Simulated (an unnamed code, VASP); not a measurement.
## One calculation of Ni, two programs

File INCAR:

```
SYSTEM = Ni
PREC = Accurate
ENCUT = 520
EDIFF = 1E-6
ISMEAR = -1
SIGMA = 0.1
LREAL = .FALSE.
LASPH = .TRUE.
NELM = 100
ALGO = Normal
ISIF = 2
LWAVE = .FALSE.
LCHARG = .FALSE.
GGA = B5
ALDAX = 1.0
AGGAX = 1.0
AGGAC = 1.0
ALDAC = 0.0
NBANDS = 28
```

KPOINTS

```
Automatic mesh
0
G
  16 16 5
  0 0 0
```

File POSCAR:

```
Ni
1.0
    2.4558552945      0.0000000000      0.0000000000
   -1.2279276473      2.1268330731      0.0000000000
    0.0000000000      0.0000000000      8.0530940951
Ni
4
Direct
    0.0000000000      1.0000000000      0.0000000000
    0.0000000000      1.0000000000      0.5000000000
    0.3333333333      0.6666666667      0.2500000000
    0.6666666667      0.3333333333      0.7500000000
```

Input for the unnamed code:

```yaml
crystal:
  lattice:
    - [2.4558552945, 0.0, 0.0]
    - [-1.2279276473, 2.1268330731, 0.0]
    - [0.0, 0.0, 8.0530940951]
  atoms:
    - { symbol: Ni, position: [0.0, 1.0, 0.0] }
    - { symbol: Ni, position: [0.0, 1.0, 0.5] }
    - { symbol: Ni, position: [0.3333333333, 0.6666666667, 0.25] }
    - { symbol: Ni, position: [0.6666666667, 0.3333333333, 0.75] }
hamiltonian:
  xc: blyp
  pseudopotentials:
    kind: paw
    paw:
      Ni: "pseudopotentials/Ni.paw"
basis:
  ecutwfc: 420
  fft_grid_basis: typed
kpoints:
  mp_grid: { grid: [16, 16, 5], shift: [0, 0, 0] }
magnetization:
  spin_polarized: false
scf:
  occupations: { method: fermi_dirac, width: 0.1 }
  lower_state_search: "off"
output:
  stress: true
  write_density: true
  write_potential: true
  elf: true
  volumetric_format: npy
```

Alike in both runs: task single point; functional BLYP; k mesh 16 × 16 × 5; occupations fermi-dirac, width 0.1 eV; no spin polarisation.

|  | VASP | unnamed code |
| --- | --- | --- |
| version | VASP 6.6.1 | unnamed code |
| potentials or method | VASP PAW PBE potentials, release 64 (Ni) | plane waves (420 eV) with PAW, scalar-relativistic |
| plane-wave cutoff (eV) | 520 | 420 |
| valence electrons in the cell | 40 | 72 |

|  | VASP | unnamed code | unnamed code less VASP |
| --- | --- | --- | --- |
| pressure (GPa) | 17.6 | 17.4 | -0.12 |
| traceless stress, the component that is largest in VASP (GPa) | -0.07 | -0.03 | +0.036 |

VASP's potentials were made for PBE, not for BLYP. VASP's potentials hold 40 valence electrons a cell and the unnamed code's 72, so a difference there can come from the potentials and not from the codes.

Cost of the runs:

|  | unnamed code | VASP |
| --- | --- | --- |
| wall time | 5.4 s | not given |
| run on | 2 threads | 1 core |
| processor | AMD EPYC 7R43 (Zen 3) | Intel Xeon 6975P-C (Granite Rapids) |
| launch command | `dft run input.yaml --threads 2 --pin off --max-ram 5120MiB --backend cpu --events-out ev --progress --plain --runs-dir out` | `mpirun -np 1 vasp_std > vasp.out` |

Each time is that of a single run on a host shared with other jobs, which can slow it. A run may also have computed things that aren't shown. The unnamed code was a development build.
